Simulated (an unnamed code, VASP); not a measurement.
# Sn: VASP beside the unnamed code

```xyz
2
Lattice="0.0000 3.2937 3.2937 3.2937 0.0000 3.2937 3.2937 3.2937 0.0000" Properties=species:S:1:pos:R:3 pbc="T T T"
Sn    0.0000    0.0000    0.0000
Sn    1.6469    1.6469    1.6469
```

Alike in both runs: task single point; functional PBE; k mesh 12 × 12 × 12; occupations gaussian, width 0.1 eV; no spin polarisation.

|  | VASP | unnamed code |
| --- | --- | --- |
| version | VASP 6.6.1 | unnamed code |
| potentials or method | VASP PAW PBE potentials, release 64 (Sn_d) | scalar-relativistic, plane waves, PAW |
| plane-wave cutoff (eV) | 520 | 420 |
| valence electrons in the cell | 28 | 28 |

|  | VASP | unnamed code | unnamed code less VASP |
| --- | --- | --- | --- |
| gap on the k mesh at the Fermi level (eV) | none | none | - |
| pressure (GPa) | 1.1 | 1.2 | +0.07 |

A gap of «none» marks a metal or a gap that the smearing closes. The functional is the same, so the differences come from potentials, cutoffs and numerics.

Run times:

|  | VASP | unnamed code |
| --- | --- | --- |
| wall time | not given | 5.2 s |
| run on | 1 core | 1 thread |
| processor | Intel Xeon 6975P-C (Granite Rapids) | Arm Neoverse V1 |
| launch command | `mpirun -np 1 vasp_std > vasp.out` | `dft run input.yaml --threads 1 --pin off --max-ram 2560MiB --backend cpu --events-out ev --progress --plain --runs-dir out` |

Each run was timed once on a host shared with other jobs, which can slow it. A time includes anything else that the run computed. The unnamed code was a development build.
